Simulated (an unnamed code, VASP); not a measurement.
Ta3NbAl16 in VASP and in the unnamed code

Contents of INCAR:

```
ALGO     = Normal         # electronic algorithm
EDIFF    = 1E-7           # SCF threshold, eV
EDIFFG   = -0.04          # ionic threshold
ENCUT    = 590            # plane-wave cutoff, eV
GGA      = PE             # functional
GGA_COMPAT= F            
IBRION   = 2              # ionic algorithm
ISIF     = 3              # what is computed and relaxed
ISMEAR   = 0              # smearing method
ISYM     = 0            
KPAR     = 8            
LASPH    = T              # aspherical terms in the spheres
LCHARG   = F              # write CHGCAR
LREAL    = F              # projectors in reciprocal space
LWAVE    = F              # write WAVECAR
NELM     = 120            # most SCF steps
NELMIN   = 4            
NSW      = 45             # ionic steps
PREC     = Accurate       # precision mode
SIGMA    = 0.1            # smearing width, eV
```

The input KPOINTS:

```
k-points
0
Gamma
  3 3 3
```

Contents of POSCAR:

```
Ta3NbAl16
1.0
   -4.3278021736      5.0456383009     -1.4823241080
   -4.3310653428     -1.4612718521      5.1185845765
    1.3302676416      5.2113132181      5.2809963244
Al Nb Ta
16 1 3
Direct
    0.9977749437      0.9901198758      0.9420235310
    0.5071037115      0.4756060648      0.9493685215
    0.6032619667      0.1030659194      0.1504538401
    0.1027071565      0.6095593524      0.1589594279
    0.6820237168      0.6946363366      0.1514536671
    0.8049585890      0.3120769288      0.3440889905
    0.3071232706      0.8107634846      0.3553846146
    0.3939681902      0.3824466920      0.3438044230
    0.5037673093      0.0043107835      0.5539263564
    0.0112525219      0.5127021472      0.5609176022
    0.8950435827      0.8960948645      0.3547656278
    0.5977493127      0.5847473324      0.5512226621
    0.7165375552      0.1971634997      0.7391294273
    0.2978313044      0.2962505950      0.7405350133
    0.9074508080      0.4151381293      0.9494138793
    0.3994606169      0.9127205245      0.9517650290
    0.7734102394      0.7870613304      0.7555863622
    0.1869469956      0.2062049805      0.1363381436
    0.1003035494      0.1019550295      0.5361181178
    0.2271999430      0.6937666796      0.7615377614
```

Input for the unnamed code:

```yaml
crystal:
  lattice:
    - [-4.3278021736, 5.0456383009, -1.482324108]
    - [-4.3310653428, -1.4612718521, 5.1185845765]
    - [1.3302676416, 5.2113132181, 5.2809963244]
  atoms:
    - { symbol: Al, position: [0.9977749437, 0.9901198758, 0.942023531] }
    - { symbol: Al, position: [0.5071037115, 0.4756060648, 0.9493685215] }
    - { symbol: Al, position: [0.6032619667, 0.1030659194, 0.1504538401] }
    - { symbol: Al, position: [0.1027071565, 0.6095593524, 0.1589594279] }
    - { symbol: Al, position: [0.6820237168, 0.6946363366, 0.1514536671] }
    - { symbol: Al, position: [0.804958589, 0.3120769288, 0.3440889905] }
    - { symbol: Al, position: [0.3071232706, 0.8107634846, 0.3553846146] }
    - { symbol: Al, position: [0.3939681902, 0.382446692, 0.343804423] }
    - { symbol: Al, position: [0.5037673093, 0.0043107835, 0.5539263564] }
    - { symbol: Al, position: [0.0112525219, 0.5127021472, 0.5609176022] }
    - { symbol: Al, position: [0.8950435827, 0.8960948645, 0.3547656278] }
    - { symbol: Al, position: [0.5977493127, 0.5847473324, 0.5512226621] }
    - { symbol: Al, position: [0.7165375552, 0.1971634997, 0.7391294273] }
    - { symbol: Al, position: [0.2978313044, 0.296250595, 0.7405350133] }
    - { symbol: Al, position: [0.907450808, 0.4151381293, 0.9494138793] }
    - { symbol: Al, position: [0.3994606169, 0.9127205245, 0.951765029] }
    - { symbol: Nb, position: [0.7734102394, 0.7870613304, 0.7555863622] }
    - { symbol: Ta, position: [0.1869469956, 0.2062049805, 0.1363381436] }
    - { symbol: Ta, position: [0.1003035494, 0.1019550295, 0.5361181178] }
    - { symbol: Ta, position: [0.227199943, 0.6937666796, 0.7615377614] }
  symmetry: { detect: false }
basis:
  ecutwfc: 420
kpoints:
  mp_grid: { grid: [3, 3, 3] }
hamiltonian:
  xc: pbe
scf:
  occupations: { method: gaussian, width: 0.1 }
  lower_state_search: "off"
output:
  forces: true
  stress: true
  eigenvalues: true
relax:
  adjacent_minimum: "off"
  f_tol: 0.04
  max_steps: 25
  cell: { stress_tol: 0.3 }
```

Alike in both runs: task relaxation of cell and atoms; functional PBE; k mesh 3 × 3 × 3; occupations gaussian, width 0.1 eV; no spin polarisation.

```csv
,VASP,unnamed code
version,VASP 6.6.1,unnamed code
potentials or method,"VASP PAW PBE potentials, release 64 (Al, Nb_sv, Ta_pv)","scalar-relativistic, plane waves, PAW"
plane-wave cutoff (eV),590,420
valence electrons in the cell,94,100
```

```tsv
	VASP	unnamed code	unnamed code less VASP
gap on the k mesh at the Fermi level, each at its own relaxed structure (eV)	none	none	-
relaxed volume (Å³/atom)	16.46	16.47	+0.005
relaxed length of the cell vector where the two differ most in proportion (Å)	6.753	6.760	+0.0066
```

A gap of «none» marks a metal or a gap that the smearing closes. VASP's potentials hold 94 valence electrons a cell and the unnamed code's 100, so a difference there can come from the potentials and not from the codes.

Spin-orbit coupling is off throughout.

How long it took:

- unnamed code: 44 s of wall time on 4 threads of an Intel Xeon Platinum 8259CL (Skylake/Cascade Lake), started by `dft run input.yaml --threads 4 --pin off --max-ram 9216MiB --backend cpu --events-out ev --progress --plain --runs-dir out`.

Each time is that of a single run on a shared host, so it is rough. The unnamed code's time covers its whole relaxation, of 5 steps. The unnamed code was a development build. These times show the scale of the cost.
